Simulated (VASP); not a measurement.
## KRu4: single point with PBE

The system is KRu4.

```xyz
5
Lattice="-3.2967 3.2967 1.9084 3.2967 -3.2967 1.9084 3.2967 3.2967 -1.9084" Properties=species:S:1:pos:R:3 pbc="T T T"
K     0.0000    0.0000    0.0000
Ru    1.1314    3.9066    0.0000
Ru    0.6099    2.1653    1.9084
Ru    2.1653   -0.6099    1.9084
Ru    2.6869    1.1314    0.0000
```

The cell was generated, and may not be a known phase.

```yaml
Program: VASP 6.6.1
Task: single point
Functional: PBE
Potentials_or_basis: VASP PAW PBE potentials, release 64 (K_sv, Ru_pv)
Cutoff: 520 eV
k_mesh: 6 × 6 × 6
Occupations: gaussian, width 0.1 eV
Spin: no spin polarisation
Dipole_correction: no
Further_INCAR_settings: ALGO = Fast; EDIFF = 1e-07; NBANDS = 40
```

```json
{
 "Pressure": "0.4 GPa",
 "Largest force": "0.035 eV/Å",
 "Band gap on the k mesh": "zero (an odd number of electrons rules out a gap without spin polarisation)"
}
```

Forces in eV/Å, atoms in the order of the input:
```
K    0.000  0.000  0.000
Ru  -0.031 -0.016  0.000
Ru  -0.016  0.031  0.000
Ru   0.031  0.016  0.000
Ru   0.016 -0.031  0.000
```

Stress tensor (GPa, compression positive):
```
0.44 0.00 0.00
0.00 0.44 0.00
0.00 0.00 0.34
```

Levels at points of the mesh, in eV from the Fermi level:
```tsv
k point	band 29	band 30	band 31	band 32	band 33	band 34	band 35	band 36	band 37	band 38
(0.00, 0.00, 0.00)	-1.34	-0.84	-0.84	-0.38	-0.01	0.26	0.26	1.27	1.81	2.24
(0.50, 0.00, 0.00)	-1.38	-1.13	-0.96	-0.68	0.11	0.37	0.81	1.19	1.39	2.00
(0.50, 0.50, 0.00)	-0.70	-0.58	-0.49	-0.14	0.04	0.16	0.59	1.29	1.43	1.62
(0.50, 0.50, 0.50)	-0.60	-0.19	0.12	0.52	0.52	0.65	1.05	1.05	1.37	1.84
```

Run time: 7.9 min on 1 thread of Oxide Virtual Turin-like Processor, on a shared host, peak memory 0.26 GiB.
